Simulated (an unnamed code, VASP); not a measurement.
Two plane-wave programs on BN

The input INCAR:

```
PREC = Accurate
ENCUT = 520
EDIFF = 1E-6
ISMEAR = 0
SIGMA = 0.05
LREAL = Auto
LASPH = T
NELM = 120
ALGO = Normal
ISIF = 2
LWAVE = F
LCHARG = T
LDIPOL = T
IDIPOL = 3
DIPOL = 0.5 0.5 0.390
GGA = PE
IVDW = 12
LELF = T
LVHAR = T
LVACPOTAV = T
NBANDS = 96
GGA_COMPAT = F
NELMDL = -8
```

KPOINTS

```
regular mesh
0
Gamma
  3 3 1
```

POSCAR

```
BN
1.0
    7.5193143265      0.0000000000      0.0000000000
   -3.7596571633      6.5119172258      0.0000000000
    0.0000000000      0.0000000000     24.8030245264
B N
18 18
Direct
    0.2222222222      0.1111111111      0.3225413091
    0.2222222222      0.4444444444      0.3225413091
    0.2222222222      0.7777777778      0.3225413091
    0.5555555556      0.1111111111      0.3225413091
    0.5555555556      0.4444444444      0.3225413091
    0.5555555556      0.7777777778      0.3225413091
    0.8888888889      0.1111111111      0.3225413091
    0.8888888889      0.4444444444      0.3225413091
    0.8888888889      0.7777777778      0.3225413091
    0.1070483264      0.2250006105      0.4572068320
    0.1069710127      0.5583863541      0.4573310587
    0.1070822118      0.8917270466      0.4573566825
    0.4403654814      0.2249187287      0.4573006147
    0.4403187696      0.5585067319      0.4568932971
    0.4404172301      0.8918450406      0.4571984455
    0.7737169991      0.2250971425      0.4575878602
    0.7738688902      0.5584328362      0.4574649090
    0.7738042532      0.8917537731      0.4572307984
    0.1111111111      0.2222222222      0.3225413091
    0.1111111111      0.5555555556      0.3225413091
    0.1111111111      0.8888888889      0.3225413091
    0.4444444444      0.2222222222      0.3225413091
    0.4444444444      0.5555555556      0.3225413091
    0.4444444444      0.8888888889      0.3225413091
    0.7777777778      0.2222222222      0.3225413091
    0.7777777778      0.5555555556      0.3225413091
    0.7777777778      0.8888888889      0.3225413091
    0.2182126721      0.1139275221      0.4571255882
    0.2181718769      0.4473046962      0.4570238658
    0.2181926342      0.7806223845      0.4575216180
    0.5515131454      0.1139629090      0.4573510742
    0.5513964631      0.4473765022      0.4574884312
    0.5515034072      0.7806499025      0.4568613983
    0.8848679112      0.1139413574      0.4576193061
    0.8848462421      0.4472964808      0.4574967201
    0.8848563718      0.7805899186      0.4573810391
```

Input for the unnamed code:

```yaml
crystal:
  lattice:
    - [7.5193143265, 0.0, 0.0]
    - [-3.7596571633, 6.5119172258, 0.0]
    - [0.0, 0.0, 24.8030245264]
  atoms:
    - { symbol: B, position: [0.2222222222, 0.1111111111, 0.3225413091] }
    - { symbol: B, position: [0.2222222222, 0.4444444444, 0.3225413091] }
    - { symbol: B, position: [0.2222222222, 0.7777777778, 0.3225413091] }
    - { symbol: B, position: [0.5555555556, 0.1111111111, 0.3225413091] }
    - { symbol: B, position: [0.5555555556, 0.4444444444, 0.3225413091] }
    - { symbol: B, position: [0.5555555556, 0.7777777778, 0.3225413091] }
    - { symbol: B, position: [0.8888888889, 0.1111111111, 0.3225413091] }
    - { symbol: B, position: [0.8888888889, 0.4444444444, 0.3225413091] }
    - { symbol: B, position: [0.8888888889, 0.7777777778, 0.3225413091] }
    - { symbol: "N", position: [0.1111111111, 0.2222222222, 0.3225413091] }
    - { symbol: "N", position: [0.1111111111, 0.5555555556, 0.3225413091] }
    - { symbol: "N", position: [0.1111111111, 0.8888888889, 0.3225413091] }
    - { symbol: "N", position: [0.4444444444, 0.2222222222, 0.3225413091] }
    - { symbol: "N", position: [0.4444444444, 0.5555555556, 0.3225413091] }
    - { symbol: "N", position: [0.4444444444, 0.8888888889, 0.3225413091] }
    - { symbol: "N", position: [0.7777777778, 0.2222222222, 0.3225413091] }
    - { symbol: "N", position: [0.7777777778, 0.5555555556, 0.3225413091] }
    - { symbol: "N", position: [0.7777777778, 0.8888888889, 0.3225413091] }
    - { symbol: B, position: [0.1070483264, 0.2250006105, 0.457206832] }
    - { symbol: B, position: [0.1069710127, 0.5583863541, 0.4573310587] }
    - { symbol: B, position: [0.1070822118, 0.8917270466, 0.4573566825] }
    - { symbol: B, position: [0.4403654814, 0.2249187287, 0.4573006147] }
    - { symbol: B, position: [0.4403187696, 0.5585067319, 0.4568932971] }
    - { symbol: B, position: [0.4404172301, 0.8918450406, 0.4571984455] }
    - { symbol: B, position: [0.7737169991, 0.2250971425, 0.4575878602] }
    - { symbol: B, position: [0.7738688902, 0.5584328362, 0.457464909] }
    - { symbol: B, position: [0.7738042532, 0.8917537731, 0.4572307984] }
    - { symbol: "N", position: [0.2182126721, 0.1139275221, 0.4571255882] }
    - { symbol: "N", position: [0.2181718769, 0.4473046962, 0.4570238658] }
    - { symbol: "N", position: [0.2181926342, 0.7806223845, 0.457521618] }
    - { symbol: "N", position: [0.5515131454, 0.113962909, 0.4573510742] }
    - { symbol: "N", position: [0.5513964631, 0.4473765022, 0.4574884312] }
    - { symbol: "N", position: [0.5515034072, 0.7806499025, 0.4568613983] }
    - { symbol: "N", position: [0.8848679112, 0.1139413574, 0.4576193061] }
    - { symbol: "N", position: [0.8848462421, 0.4472964808, 0.4574967201] }
    - { symbol: "N", position: [0.8848563718, 0.7805899186, 0.4573810391] }
basis:
  ecutwfc: 420
kpoints:
  mp_grid: { grid: [3, 3, 1] }
hamiltonian:
  xc: pbe
  dispersion: d3bj
scf:
  occupations: { method: gaussian, width: 0.05 }
output:
  forces: true
  eigenvalues: true
  write_density: true
  volumetric_format: npy
efield:
  axis: 3
  dipole_correction: true
  ramp_width: 0.04
```

Alike in both runs: task single point; functional PBE; dispersion D3(BJ); k mesh 3 × 3 × 1; occupations gaussian, width 0.05 eV; no spin polarisation.

|  | VASP | unnamed code |
| --- | --- | --- |
| version | VASP 6.6.1 | unnamed code |
| potentials or method | VASP PAW PBE potentials, release 64 (B, N) | scalar-relativistic, plane waves, PAW |
| plane-wave cutoff (eV) | 520 | 420 |
| valence electrons in the cell | 144 | 144 |

```tsv
	VASP	unnamed code	unnamed code less VASP
gap on the k mesh at the Fermi level (eV)	4.55	4.55	+0.006
least direct gap on the mesh (eV)	4.70	4.70	+0.002
rms of the force components (eV/Å)	0.022	0.021	-0.0003
```

Run times:

- unnamed code: 8.5 s of wall time on 4 threads of an AMD EPYC 9R45 (Zen 5), started by `dft run input.yaml --threads 4 --pin off --max-ram 10240MiB --backend cpu --events-out ev --progress --plain --runs-dir out`.

Each time is that of a single run on a host shared with other jobs, which can slow it. A run may also have computed things that aren't shown. The unnamed code was a development build.
